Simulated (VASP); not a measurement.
# V4O in VASP: further runs

Runs on V4O. Level: PBE. Tasks: single point.

All numbers are computed with VASP 6.6.1; they aren't measurements. Logs are shortened: lines on timing, memory, paths and dates and some standing lists are left out, and cuts for length are marked.

## Step 1: The cell of the first run

The cell holds a slab with vacuum, 5 atoms: a = 2.997 Å, b = 2.997 Å, c = 21.333 Å, α = 90.00°, β = 90.00°, γ = 90.00°.

## Step 2: Single point, PBE

INCAR reads:

```
PREC = Accurate
ENCUT = 520
EDIFF = 1E-7
ISMEAR = 0
SIGMA = 0.1
LREAL = F
LASPH = T
NELM = 100
ALGO = Normal
ISIF = 2
LWAVE = F
LCHARG = F
LDIPOL = T
IDIPOL = 3
DIPOL = 0.5 0.5 0.333
GGA = PE
NBANDS = 37
```

KPOINTS reads:

```
regular mesh
0
Gamma
  9 9 1
```

POSCAR reads:

```
V4O
1.0
    2.9971751491      0.0000000000      0.0000000000
    0.0000000000      2.9971751491      0.0000000000
    0.0000000000      0.0000000000     21.3333819395
V O
4 1
Direct
    0.5000000000      0.5000000000      0.1874995728
    0.0000000000      0.0000000000      0.2577457053
    0.5000000000      0.5000000000      0.3267158760
    0.0000000000      0.0000000000      0.3906263884
    0.5000000000      0.5000000000      0.5007823874
```

Potentials or basis: VASP PAW PBE potentials, release 64 (V_sv, O).

The run is started by

```
cat potpaw_PBE.64/V_sv/POTCAR potpaw_PBE.64/O/POTCAR > POTCAR
mpirun -np 1 vasp_std > vasp.out
```

OUTCAR:

```text
PREC = Accurate
   ENCUT = 520
   EDIFF = 1E-7
   ISMEAR = 0
   LREAL = F
   LASPH = T
   NELM = 100
   ISIF = 2
   GGA = PE

 ion  position               nearest neighbor table
   1  0.500  0.500  0.187-   2 2.60   2 2.60   2 2.60   2 2.60
   2  0.000  0.000  0.258-   3 2.58   3 2.58   3 2.58   3 2.58   1 2.60   1 2.60   1 2.60   1 2.60
                             4 2.83
   3  0.500  0.500  0.327-   4 2.52   4 2.52   4 2.52   4 2.52   2 2.58   2 2.58   2 2.58   2 2.58

   4  0.000  0.000  0.391-   3 2.52   3 2.52   3 2.52   3 2.52   2 2.83
   5  0.500  0.500  0.501-

  LATTYP: Found a simple tetragonal cell.
 ALAT       =     2.9971751491
 C/A-ratio  =     7.1178295823

  Lattice vectors:

 A1 = (   2.9971751491,   0.0000000000,   0.0000000000)
 A2 = (   0.0000000000,   2.9971751491,   0.0000000000)
 A3 = (   0.0000000000,   0.0000000000,  21.3333819395)

Analysis of symmetry for initial positions (statically):
=====================================================================
 Subroutine PRICEL returns:
 Original cell was already a primitive cell.

 Routine SETGRP: Setting up the symmetry group for a
 simple tetragonal supercell.

 Subroutine GETGRP returns: Found  8 space group operations
 (whereof  8 operations were pure point group operations)
 out of a pool of 16 trial point group operations.

The static configuration has the point symmetry C_4v.

Analysis of symmetry for dynamics (positions and initial velocities):
=====================================================================
 Subroutine PRICEL returns:
 Original cell was already a primitive cell.

 Routine SETGRP: Setting up the symmetry group for a
 simple tetragonal supercell.

 Subroutine GETGRP returns: Found  8 space group operations
 (whereof  8 operations were pure point group operations)
 out of a pool of 16 trial point group operations.

The dynamic configuration has the point symmetry C_4v.

 Subroutine INISYM returns: Found  8 space group operations
 (whereof  8 operations are pure point group operations),
 and found     1 'primitive' translations

----------------------------------------------------------------------------------------

                                     Primitive cell

  volume of cell :     191.6390

  direct lattice vectors                    reciprocal lattice vectors
     2.997175149  0.000000000  0.000000000     0.333647501  0.000000000  0.000000000
     0.000000000  2.997175149  0.000000000     0.000000000  0.333647501  0.000000000
     0.000000000  0.000000000 21.333381940     0.000000000  0.000000000  0.046874893

  length of vectors
     2.997175149  2.997175149 21.333381940     0.333647501  0.333647501  0.046874893

  position of ions in fractional coordinates (direct lattice)
     0.500000000  0.500000000  0.187499573
     0.000000000  0.000000000  0.257745705
     0.500000000  0.500000000  0.326715876
     0.000000000  0.000000000  0.390626388
     0.500000000  0.500000000  0.500782387

  ion indices of the primitive-cell ions
   primitive index   ion index
                 1           1
                 2           2
                 3           3
                 4           4
                 5           5

----------------------------------------------------------------------------------------

 KPOINTS: regular mesh

Automatic generation of k-mesh.
 Grid dimensions read from file:
 generate k-points for:    9    9    1

 Generating k-lattice:

  Cartesian coordinates                     Fractional coordinates (reciprocal lattice)
     0.037071945  0.000000000  0.000000000     0.111111111  0.000000000  0.000000000
     0.000000000  0.037071945  0.000000000     0.000000000  0.111111111  0.000000000
     0.000000000  0.000000000  0.046874893     0.000000000  0.000000000  1.000000000

  Length of vectors
     0.037071945  0.037071945  0.046874893

  Shift w.r.t. Gamma in fractional coordinates (k-lattice)
     0.000000000  0.000000000  0.000000000

 Subroutine IBZKPT returns following result:
 ===========================================

 Found     15 irreducible k-points:

 Following reciprocal coordinates:
            Coordinates               Weight
  0.000000  0.000000  0.000000      1.000000
  0.111111  0.000000  0.000000      4.000000
  0.222222  0.000000  0.000000      4.000000
  0.333333  0.000000  0.000000      4.000000
  0.444444  0.000000  0.000000      4.000000
  0.111111  0.111111  0.000000      4.000000
  0.222222  0.111111  0.000000      8.000000
  0.333333  0.111111  0.000000      8.000000
  0.444444  0.111111  0.000000      8.000000
  0.222222  0.222222  0.000000      4.000000
  0.333333  0.222222  0.000000      8.000000
  0.444444  0.222222  0.000000      8.000000
  0.333333  0.333333  0.000000      4.000000
  0.444444  0.333333  0.000000      8.000000
  0.444444  0.444444  0.000000      4.000000
   k-points           NKPTS =     15   k-points in BZ     NKDIM =     15   number of bands    NBANDS=     37
   number of dos      NEDOS =    301   number of ions     NIONS =      5
   total plane-waves  NPLWV =  92160
   dimension x,y,z NGX =    24 NGY =   24 NGZ =  160
   dimension x,y,z NGXF=    48 NGYF=   48 NGZF=  320
   ions per type =               4   1
   NGX,Y,Z   is equivalent  to a cutoff of  13.31, 13.31, 12.47 a.u.
   NGXF,Y,Z  is equivalent  to a cutoff of  26.62, 26.62, 24.94 a.u.
 SYSTEM =  unknown system
   PREC   = accura    normal or accurate (medium, high low for compatibility)
   ISTART =      0    job   : 0-new  1-cont  2-samecut
   ICHARG =      2    charge: 1-file 2-atom 10-const
   ISPIN  =      1    spin polarized calculation?
   LNONCOLLINEAR =      F non collinear calculations
   LSORBIT =      F    spin-orbit coupling
   LASPH  =      T    aspherical Exc in radial PAW
   ENCUT  =  520.0 eV  38.22 Ry    6.18 a.u.   5.57  5.57 39.67*2*pi/ulx,y,z
   NELM   =    100;   NELMIN=  2; NELMDL= -5     # of ELM steps
   EDIFF  = 0.1E-06   stopping-criterion for ELM
   LREAL  =      F    real-space projection
   EDIFFG = 0.1E-05   stopping-criterion for IOM
   NSW    =      0    number of steps for IOM
   IBRION =     -1    ionic relax: 0-MD 1-quasi-New 2-CG
   NFREE  =      0    steps in history (QN), initial steepest desc. (CG)
   ISIF   =      2    stress and relaxation
   ISYM   =      2    0-nonsym 1-usesym 2-fastsym
   POTIM  = 0.5000    time-step for ionic-motion
   TEBEG  =    0.0;   TEEND  =   0.0 temperature during run
   PSTRESS=    0.0 pullay stress
   NELECT =      58.0000    total number of electrons
   NUPDOWN=      -1.0000    fix difference up-down
   EMIN   =  10.00;   EMAX   =-10.00  energy-range for DOS
   EFERMI =   0.00;   METHOD = LEGACY
   ISMEAR =     0;   SIGMA  =   0.10  broadening in eV -4-tet -1-fermi 0-gaus
   EFERMI_NEDOS =   21; number of points for ismear=-14 and -15
   IALGO  =     38    algorithm
   IMIX   =      4    mixing-type and parameters
     AMIX     =   0.40;   BMIX     =  1.00
     AMIX_MAG =   1.60;   BMIX_MAG =  1.00
  volume/ion in A,a.u.               =      38.33       258.65
  Fermi-wavevector in a.u.,A,eV,Ry     =   1.099148  2.077089 16.437557  1.208126
  Thomas-Fermi vector in A             =   2.235538
   LORBIT       =      0    0 simple, 1 ext, 2 COOP (PROOUT), +10 PAW based schemes
   GGA     = PE    functional components
   LHFCALC =     F    Hartree Fock is set to
   AEXX    =    0.0000 exact exchange contribution
   IVDW    =     0    specifies the selected vdW correction
   LEPSILON=     F    determine dielectric tensor
   LRPA    =     F    only Hartree local field effects (RPA)
 non-spin polarized calculation
 Gauss-broadening in eV      SIGMA  =   0.10
  energy-cutoff  :      520.00
  volume of cell :      191.64
 maximum number of plane-waves:      5215
 NGX is ok and might be reduce to    24
   NGX = 11   NGY = 11   NGZ = 79

 dipolmoment           0.000000      0.000000     -0.264170 electrons x Angstroem

 number of electron      57.9999986 magnetization

 dipolmoment           0.000000      0.000000      0.256339 electrons x Angstroem

 Free energy of the ion-electron system (eV)
  ---------------------------------------------------
  ext. energy  EPLUGINS =         0.00000000
  ---------------------------------------------------
  free energy    TOTEN  =       -36.14407925 eV

  energy without entropy =      -36.07517051  energy(sigma->0) =      -36.10962488

 E-fermi :  -1.3634     XC(G=0):  -5.2828

 val. band max:       -1.3654787651   @ k =   0.2222   0.1111   0.0000
 cond. band min:      -1.3420424292   @ k =   0.1111   0.0000   0.0000
 fundamental gap:      0.0234363360
 Fermi energy:        -1.3633891269

 k-point     1 :       0.0000    0.0000    0.0000
  band No.  band energies     occupation
      1     -65.6988      2.00000
      2     -65.6771      2.00000
      3     -65.2345      2.00000
      4     -64.9761      2.00000
      5     -39.6073      2.00000
      6     -39.5685      2.00000
[... 29 lines left out ...]
     36      -0.2161      0.00000
     37       0.3722      0.00000

 k-point     2 :       0.1111    0.0000    0.0000
  band No.  band energies     occupation
      1     -65.6951      2.00000
      2     -65.6731      2.00000
      3     -65.2314      2.00000
      4     -64.9798      2.00000
      5     -39.6206      2.00000
      6     -39.5687      2.00000
[... 29 lines left out ...]
     36       0.1430      0.00000
     37       0.4543      0.00000

 k-point     3 :       0.2222    0.0000    0.0000
  band No.  band energies     occupation
      1     -65.6860      2.00000
      2     -65.6629      2.00000
      3     -65.2230      2.00000
      4     -64.9898      2.00000
      5     -39.6510      2.00000
      6     -39.5939      2.00000
[... 29 lines left out ...]
     36       0.3435      0.00000
     37       0.4149      0.00000
[... 401 lines left out ...]
 k-point    14 :       0.4444    0.3333    0.0000
  band No.  band energies     occupation
      1     -65.6574      2.00000
      2     -65.6311      2.00000
      3     -65.1913      2.00000
      4     -65.0012      2.00000
      5     -39.6811      2.00000
      6     -39.6657      2.00000
[... 29 lines left out ...]
     36       0.7039      0.00000
     37       0.8592      0.00000

 k-point    15 :       0.4444    0.4444    0.0000
  band No.  band energies     occupation
      1     -65.6540      2.00000
      2     -65.6276      2.00000
      3     -65.1876      2.00000
      4     -64.9979      2.00000
      5     -39.7092      2.00000
      6     -39.7030      2.00000
[... 29 lines left out ...]
     36       0.9298      0.00000
     37       0.9625      0.00000

------------------------ aborting loop because EDIFF is reached ----------------------------------------

 vacuum level on the upper side and lower side of the slab       (xc-potential included)         2.508        -2.623

  FORCE on cell =-STRESS in cart. coord.  units (eV):
  Direction    XX          YY          ZZ          XY          YZ          ZX
  --------------------------------------------------------------------------------------
  -------------------------------------------------------------------------------------
  Total       -5.0337841     -5.0337841     -5.7883797      0.0000000      0.0000000      0.0000000
  in kB      -42.0844074    -42.0844074    -48.3931222      0.0000000      0.0000000      0.0000000
  external PRESSURE =     -44.1873123 kB  Pullay stress =       0.0000000 kB

 VOLUME and BASIS-vectors are now :
 -----------------------------------------------------------------------------
  energy-cutoff  :      520.00
  volume of cell :      191.64
      direct lattice vectors                 reciprocal lattice vectors
     2.997175149  0.000000000  0.000000000     0.333647501  0.000000000  0.000000000
     0.000000000  2.997175149  0.000000000     0.000000000  0.333647501  0.000000000
     0.000000000  0.000000000 21.333381940     0.000000000  0.000000000  0.046874893

 POSITION                                       TOTAL-FORCE (eV/Angst)
 -----------------------------------------------------------------------------------
      1.49859      1.49859      4.00000         0.000000     -0.000000      0.605813
      0.00000      0.00000      5.49859         0.000000      0.000000     -0.597488
      1.49859      1.49859      6.96995         0.000000      0.000000     -0.487250
      0.00000      0.00000      8.33338         0.000000      0.000000      2.821738
      1.49859      1.49859     10.68338         0.000000     -0.000000     -2.342813
 -----------------------------------------------------------------------------------
    total drift:                                0.000000     -0.000000      0.000180

  FREE ENERGIE OF THE ION-ELECTRON SYSTEM (eV)
  ---------------------------------------------------
  free  energy   TOTEN  =       -36.1440792523 eV

  energy  without entropy=      -36.0751705149  energy(sigma->0) =      -36.10962488

 vacuum level on the upper side and lower side of the slab         7.704         2.485
```

It took 1.7 min on 1 thread of Intel Xeon 6975P-C (Granite Rapids), shared host; peak memory 0.32 GiB.

What came out:

```yaml
Free_energy: -36.1441 eV
Largest_force: 2.822 eV/Å
Band_gap_on_the_k_mesh: zero (band 29 reaches -1.22 eV, above the bottom of band 30 at -1.47 eV)
```

Forces on the atoms (eV/Å):
```
V    0.000  0.000  0.606
V    0.000  0.000 -0.597
V    0.000  0.000 -0.487
V    0.000  0.000  2.822
O    0.000  0.000 -2.343
```

Levels at points of the mesh, in eV from the Fermi level:
```
           k point  band 27  band 28  band 29  band 30  band 31  band 32
(0.00, 0.00, 0.00)     0.11     0.11     0.14     0.14     0.20     0.39
```

Caveat: the run has no spin polarisation. With open d or f shells a metallic result of PBE can be an artefact of self-interaction; +U or a hybrid may open a gap.

## Step 3: Single point, PBE

INCAR reads:

```
SYSTEM = V4O
PREC = Accurate
ENCUT = 520
EDIFF = 1E-7
ISMEAR = 0
SIGMA = 0.1
LREAL = .False.
LASPH = .True.
NELM = 60
ALGO = Normal
ISIF = 2
LWAVE = .False.
LCHARG = .False.
LDIPOL = .True.
IDIPOL = 3
DIPOL = 0.5 0.5 0.341
GGA = PE
NBANDS = 37
```

KPOINTS reads:

```
regular mesh
0
Gamma
  9 9 1
  0 0 0
```

POSCAR: that of step 2 with these lines changed.

```diff
@@ -12,2 +12,2 @@
     0.0000000000      0.0000000000      0.3906263884
-    0.5000000000      0.5000000000      0.5007823874
+    0.5000000000      0.5000000000      0.5429697913
```

Potentials or basis: VASP PAW PBE potentials, release 64 (V_sv, O).

The run is started by

```
cat potpaw_PBE.64/V_sv/POTCAR potpaw_PBE.64/O/POTCAR > POTCAR
mpirun -np 1 vasp_std > vasp.out
```

OUTCAR:

```text
SYSTEM = V4O
   PREC = Accurate
   ENCUT = 520
   EDIFF = 1E-7
   ISMEAR = 0
   LREAL = .False.
   LASPH = .True.
   NELM = 60
   ISIF = 2
   GGA = PE

 ion  position               nearest neighbor table
   1  0.500  0.500  0.187-   2 2.60   2 2.60   2 2.60   2 2.60
   2  0.000  0.000  0.258-   3 2.58   3 2.58   3 2.58   3 2.58   1 2.60   1 2.60   1 2.60   1 2.60
                             4 2.83
   3  0.500  0.500  0.327-   4 2.52   4 2.52   4 2.52   4 2.52   2 2.58   2 2.58   2 2.58   2 2.58

   4  0.000  0.000  0.391-   3 2.52   3 2.52   3 2.52   3 2.52   2 2.83
   5  0.500  0.500  0.543-

[... 799 lines left out ...]
  -------------------------------------------------------------------------------------
  Total       -5.1565916     -5.1565916     -3.2478850      0.0000000      0.0000000     -0.0000000
  in kB      -43.1111261    -43.1111261    -27.1535910      0.0000000      0.0000000     -0.0000000
  external PRESSURE =     -37.7919477 kB  Pullay stress =       0.0000000 kB

 VOLUME and BASIS-vectors are now :
 -----------------------------------------------------------------------------
  energy-cutoff  :      520.00
  volume of cell :      191.64
      direct lattice vectors                 reciprocal lattice vectors
     2.997175149  0.000000000  0.000000000     0.333647501  0.000000000  0.000000000
     0.000000000  2.997175149  0.000000000     0.000000000  0.333647501  0.000000000
     0.000000000  0.000000000 21.333381940     0.000000000  0.000000000  0.046874893

 POSITION                                       TOTAL-FORCE (eV/Angst)
 -----------------------------------------------------------------------------------
      1.49859      1.49859      4.00000         0.000000      0.000000      0.541427
      0.00000      0.00000      5.49859         0.000000      0.000000     -0.597363
      1.49859      1.49859      6.96995         0.000000      0.000000     -0.234875
      0.00000      0.00000      8.33338         0.000000     -0.000000      1.184618
      1.49859      1.49859     11.58338        -0.000000      0.000000     -0.893807
 -----------------------------------------------------------------------------------
    total drift:                                0.000000     -0.000000     -0.000739

  FREE ENERGIE OF THE ION-ELECTRON SYSTEM (eV)
  ---------------------------------------------------
  free  energy   TOTEN  =       -34.8017219564 eV

  energy  without entropy=      -34.7470822567  energy(sigma->0) =      -34.77440211

 vacuum level on the upper side and lower side of the slab         7.984         2.562
```

OSZICAR:

```text
N       E                     dE             d eps       ncg     rms          rms(c)
DAV:   1     0.740965027696E+03    0.74097E+03   -0.36311E+04  1406   0.146E+03
DAV:   2     0.533675451439E+00   -0.74043E+03   -0.72746E+03  1188   0.485E+02
DAV:   3    -0.444132157123E+02   -0.44947E+02   -0.41884E+02  1490   0.114E+02
DAV:   4    -0.475988102037E+02   -0.31856E+01   -0.31273E+01  1364   0.232E+01
[... 29 lines left out ...]
DAV:  34    -0.348017211285E+02   -0.25099E-05   -0.17113E-06  1156   0.508E-03    0.505E-03
DAV:  35    -0.348017223066E+02   -0.11781E-05   -0.10427E-06  1108   0.425E-03    0.972E-03
DAV:  36    -0.348017217001E+02    0.60651E-06   -0.54090E-07   909   0.247E-03    0.202E-03
DAV:  37    -0.348017219219E+02   -0.22184E-06   -0.11811E-07   813   0.127E-03    0.610E-04
DAV:  38    -0.348017219564E+02   -0.34519E-07   -0.30416E-08   758   0.850E-04
   1 F= -.34801722E+02 E0= -.34774402E+02  d E =-.546397E-01
```

Wall time 1.8 min (1 thread of Intel Xeon 6975P-C (Granite Rapids), shared host); peak memory 0.31 GiB.

Results:

* Free energy: -34.8017 eV
* Largest force: 1.185 eV/Å
* Band gap on the k mesh: zero (band 29 reaches -1.16 eV, above the bottom of band 30 at -1.53 eV)

Forces in eV/Å, atoms in the order of the input:
```
V    0.000  0.000  0.541
V    0.000  0.000 -0.597
V    0.000  0.000 -0.235
V    0.000  0.000  1.185
O    0.000  0.000 -0.894
```

Levels at points of the mesh, in eV from the Fermi level:
```
           k point  band 26  band 27  band 28  band 29  band 30  band 31  band 32  band 33
(0.00, 0.00, 0.00)     0.01     0.15     0.15     0.19     0.27     0.27     0.32     0.32
```

Caveat: the run has no spin polarisation. With open d or f shells a metallic result of PBE can be an artefact of self-interaction; +U or a hybrid may open a gap.

## Step 4: Single point, PBE

INCAR reads:

```
PREC = Accurate
ENCUT = 520
EDIFF = 1E-6
ISMEAR = 0
SIGMA = 0.1
LREAL = False
LASPH = True
NELM = 100
ALGO = Normal
ISIF = 2
LWAVE = False
LCHARG = True
LDIPOL = True
IDIPOL = 3
DIPOL = 0.5 0.5 0.328
GGA = PE
LELF = True
LVHAR = True
LVACPOTAV = True
NBANDS = 37
```

KPOINTS reads:

```
regular mesh
0
Gamma
  9 9 1
```

POSCAR: that of step 3 with these lines changed.

```diff
@@ -12,2 +12,2 @@
     0.0000000000      0.0000000000      0.3906263884
-    0.5000000000      0.5000000000      0.5429697913
+    0.0000000000      0.0000000000      0.4778136898
```

The run is started by

```
cat potpaw_PBE.64/V_sv/POTCAR potpaw_PBE.64/O/POTCAR > POTCAR
mpirun -np 1 vasp_std > vasp.out
```

Run time: 92 s. Hardware: 1 thread of Intel Xeon 6975P-C (Granite Rapids), shared host; peak memory 0.33 GiB.

It converged, with:

```
Free energy            : -39.4883 eV
Largest force          : 7.556 eV/Å
Band gap on the k mesh : zero (band 29 reaches -1.38 eV, above the bottom of band 30 at -2.02 eV)
```

Forces in eV/Å, atoms in the order of the input:
```
V    0.000  0.000  0.907
V    0.000  0.000 -1.172
V    0.000  0.000 -1.533
V    0.000  0.000  7.556
O    0.000  0.000 -5.757
```

Levels at points of the mesh, in eV from the Fermi level:
| k point | band 26 | band 27 | band 28 | band 29 | band 30 | band 31 | band 32 | band 33 |
| --- | --- | --- | --- | --- | --- | --- | --- | --- |
| (0.00, 0.00, 0.00) | -0.46 | -0.02 | 0.20 | 0.22 | 0.22 | 0.35 | 0.76 | 0.76 |

Caveat: the run has no spin polarisation.
